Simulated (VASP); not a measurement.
# MoW (an interface model) in VASP: single point with PBE

Aim: the single point of MoW (an interface model) with PBE.

Program: VASP 6.6.1. These are calculated values, not measurements. Logs are shortened: lines on timing, memory, paths and dates and some standing lists are left out, and cuts for length are marked.

### 1 The cell of the first run

The cell holds layers of an interface, 8 atoms: a = 2.737 Å, b = 2.737 Å, c = 28.610 Å, α = 90.00°, β = 90.00°, γ = 109.47°.

### 2 Single point, PBE

File INCAR:

```
  ALGO = Normal
  DIPOL = 0.5 0.5 0.487
  EDIFF = 1E-6
  ENCUT = 400
  GGA = PE
  GGA_COMPAT = False
  IDIPOL = 3
  ISIF = 2
  ISMEAR = 1
  LASPH = True
  LCHARG = False
  LDIPOL = True
  LREAL = False
  LWAVE = False
  NBANDS = 66
  NELM = 120
  NELMDL = -8
  PREC = Accurate
  SIGMA = 0.1
```

File KPOINTS:

```
k-points
0
Gamma
  9 9 1
```

File POSCAR:

```
MoW
1.0
    2.7370646249      0.0000000045      0.0000000000
   -0.9123549044      2.5805292653      0.0000000000
    0.0000000000      0.0000000000     28.6099509543
Mo W
4 4
Direct
    0.0000000000      0.0000000000      0.2097172417
    0.5000000000      0.5000000000      0.2840695350
    0.0000000000      0.0000000000      0.3625035991
    0.5000000000      0.5000000000      0.4399325607
    0.5000000000      0.5000000000      0.5318404072
    0.0000000000      0.0000000000      0.6105400627
    0.5000000000      0.5000000000      0.6897048350
    0.0000000000      0.0000000000      0.7664956312
```

Potentials or basis: VASP PAW PBE potentials, release 64 (Mo_sv, W_sv).

Launch:

```sh
$ cat potpaw_PBE.64/Mo_sv/POTCAR potpaw_PBE.64/W_sv/POTCAR > POTCAR
$ mpirun -np 1 vasp_std > vasp.out
```

OUTCAR:

```text
EDIFF = 1E-6
   ENCUT = 400
   GGA = PE
   ISIF = 2
   ISMEAR = 1
   LASPH = True
   LREAL = False
   NELM = 120
   NELMDL = -8
   PREC = Accurate

 ion  position               nearest neighbor table
   1  0.000  0.000  0.210-   2 2.65   2 2.65   2 3.09   2 3.09
   2  0.500  0.500  0.284-   1 2.65   1 2.65   3 2.74   3 2.74   1 3.09   1 3.09   3 3.17   3 3.17

   3  0.000  0.000  0.363-   4 2.72   4 2.72   2 2.74   2 2.74   4 3.15   4 3.15   2 3.17   2 3.17

   4  0.500  0.500  0.440-   5 2.63   3 2.72   3 2.72   3 3.15   3 3.15
   5  0.500  0.500  0.532-   4 2.63   6 2.75   6 2.75   6 3.17   6 3.17
   6  0.000  0.000  0.611-   5 2.75   5 2.75   7 2.76   7 2.76   5 3.17   5 3.17   7 3.18   7 3.18

   7  0.500  0.500  0.690-   8 2.71   8 2.71   6 2.76   6 2.76   8 3.13   8 3.13   6 3.18   6 3.18

   8  0.000  0.000  0.766-   7 2.71   7 2.71   7 3.13   7 3.13

  LATTYP: Found a base centered orthorhombic cell.
 ALAT       =     3.1604899741
 B/A-ratio  =     1.4142135770
 C/A-ratio  =     9.0523783302

  Lattice vectors:

 A1 = (   2.7370646249,   0.0000000045,   0.0000000000)
 A2 = (  -0.9123549044,   2.5805292653,   0.0000000000)
 A3 = (   0.0000000000,   0.0000000000,  28.6099509543)

Analysis of symmetry for initial positions (statically):
=====================================================================
 Subroutine PRICEL returns:
 Original cell was already a primitive cell.

 Routine SETGRP: Setting up the symmetry group for a
 base centered orthorhombic supercell.

 Subroutine GETGRP returns: Found  4 space group operations
 (whereof  4 operations were pure point group operations)
 out of a pool of  8 trial point group operations.

The static configuration has the point symmetry C_2v.

Analysis of symmetry for dynamics (positions and initial velocities):
=====================================================================
 Subroutine PRICEL returns:
 Original cell was already a primitive cell.

 Routine SETGRP: Setting up the symmetry group for a
 base centered orthorhombic supercell.

 Subroutine GETGRP returns: Found  4 space group operations
 (whereof  4 operations were pure point group operations)
 out of a pool of  8 trial point group operations.

The dynamic configuration has the point symmetry C_2v.

 Subroutine INISYM returns: Found  4 space group operations
 (whereof  4 operations are pure point group operations),
 and found     1 'primitive' translations

----------------------------------------------------------------------------------------
[... 119 lines left out ...]
   ISMEAR =     1;   SIGMA  =   0.10  broadening in eV -4-tet -1-fermi 0-gaus
   EFERMI_NEDOS =   21; number of points for ismear=-14 and -15
   IALGO  =     38    algorithm
   IMIX   =      4    mixing-type and parameters
     AMIX     =   0.40;   BMIX     =  1.00
     AMIX_MAG =   1.60;   BMIX_MAG =  1.00
  volume/ion in A,a.u.               =      25.26       170.46
  Fermi-wavevector in a.u.,A,eV,Ry     =   1.344757  2.541222 24.604391  1.808372
  Thomas-Fermi vector in A             =   2.472725
   LORBIT       =      0    0 simple, 1 ext, 2 COOP (PROOUT), +10 PAW based schemes
   GGA     = PE    functional components
   LHFCALC =     F    Hartree Fock is set to
   AEXX    =    0.0000 exact exchange contribution
   IVDW    =     0    specifies the selected vdW correction
   LEPSILON=     F    determine dielectric tensor
   LRPA    =     F    only Hartree local field effects (RPA)
 non-spin polarized calculation
 Methfessel and Paxton  Order N= 1 SIGMA  =   0.10
  energy-cutoff  :      400.00
  volume of cell :      202.07
 maximum number of plane-waves:      3747
 NGX is ok and might be reduce to    18
   NGX =  9   NGY =  9   NGZ = 93

 dipolmoment           0.000000      0.000000     -0.000145 electrons x Angstroem

 number of electron     112.0000019 magnetization

 dipolmoment           0.000000      0.000000      0.013039 electrons x Angstroem

 Free energy of the ion-electron system (eV)
  ---------------------------------------------------
  ext. energy  EPLUGINS =         0.00000000
  ---------------------------------------------------
  free energy    TOTEN  =       -91.61591710 eV

  energy without entropy =      -91.61465726  energy(sigma->0) =      -91.61549715

 E-fermi :   5.7877     XC(G=0):  -9.2438

 val. band max:        5.7831928528   @ k =  -0.1111   0.1111   0.0000
 cond. band min:       5.7885888676   @ k =  -0.2222   0.1111   0.0000
 fundamental gap:      0.0053960149
 Fermi energy:         5.7876945082

 k-point     1 :       0.0000    0.0000    0.0000
  band No.  band energies     occupation
      1     -68.4106      2.00000
      2     -68.3234      2.00000
      3     -68.2908      2.00000
      4     -68.1727      2.00000
      5     -55.4591      2.00000
      6     -55.3265      2.00000
[... 1645 lines left out ...]
     65       9.0931      0.00000
     66       9.3511      0.00000

 [... further k-points ...]

------------------------ aborting loop because EDIFF is reached ----------------------------------------

 vacuum level on the upper side and lower side of the slab       (xc-potential included)        -0.083        -0.416

  FORCE on cell =-STRESS in cart. coord.  units (eV):
  Direction    XX          YY          ZZ          XY          YZ          ZX
  --------------------------------------------------------------------------------------
  -------------------------------------------------------------------------------------
  Total       -2.9924110     -3.6964827      0.0094400     -0.9957077      0.0000000      0.0000000
  in kB      -23.7258003    -29.3081434      0.0748469     -7.8946250      0.0000000      0.0000000
  external PRESSURE =     -17.6530322 kB  Pullay stress =       0.0000000 kB

 VOLUME and BASIS-vectors are now :
 -----------------------------------------------------------------------------
  energy-cutoff  :      400.00
  volume of cell :      202.07
      direct lattice vectors                 reciprocal lattice vectors
     2.737064625  0.000000004  0.000000000     0.365354910  0.129172472  0.000000000
    -0.912354904  2.580529265  0.000000000    -0.000000001  0.387517403  0.000000000
     0.000000000  0.000000000 28.609950954     0.000000000  0.000000000  0.034952874

 POSITION                                       TOTAL-FORCE (eV/Angst)
 -----------------------------------------------------------------------------------
      0.00000      0.00000      6.00000         0.000000      0.000000     -0.054430
      0.91235      1.29026      8.12722         0.000000      0.000000      0.020725
      0.00000      0.00000     10.37121        -0.000000      0.000000     -0.012708
      0.91235      1.29026     12.58645        -0.000000      0.000000      0.043753
      0.91235      1.29026     15.21593        -0.000000      0.000000     -0.019368
      0.00000      0.00000     17.46752         0.000000      0.000000     -0.007720
      0.91235      1.29026     19.73242         0.000000      0.000000      0.002446
      0.00000      0.00000     21.92940         0.000000      0.000000      0.027303
 -----------------------------------------------------------------------------------
    total drift:                               -0.000000     -0.000000     -0.000142

  FREE ENERGIE OF THE ION-ELECTRON SYSTEM (eV)
  ---------------------------------------------------
  free  energy   TOTEN  =       -91.6159171018 eV

  energy  without entropy=      -91.6146572565  energy(sigma->0) =      -91.61549715

 vacuum level on the upper side and lower side of the slab        10.389        10.054
```

It took 24 min on 1 thread of Intel Xeon 8259CL, shared host; peak memory 0.33 GiB.

Results:

```
Free energy            : -91.6159 eV
Largest force          : 0.054 eV/Å
Band gap on the k mesh : zero (bands 56 and 57 overlap by 1.92 eV)
```

Forces on the atoms (eV/Å):
```
Mo   0.000  0.000 -0.054
Mo   0.000  0.000  0.021
Mo   0.000  0.000 -0.013
Mo   0.000  0.000  0.044
W    0.000  0.000 -0.019
W    0.000  0.000 -0.008
W    0.000  0.000  0.002
W    0.000  0.000  0.027
```

Caveat: spin-orbit coupling is left out, which moves the levels of the heavy elements.
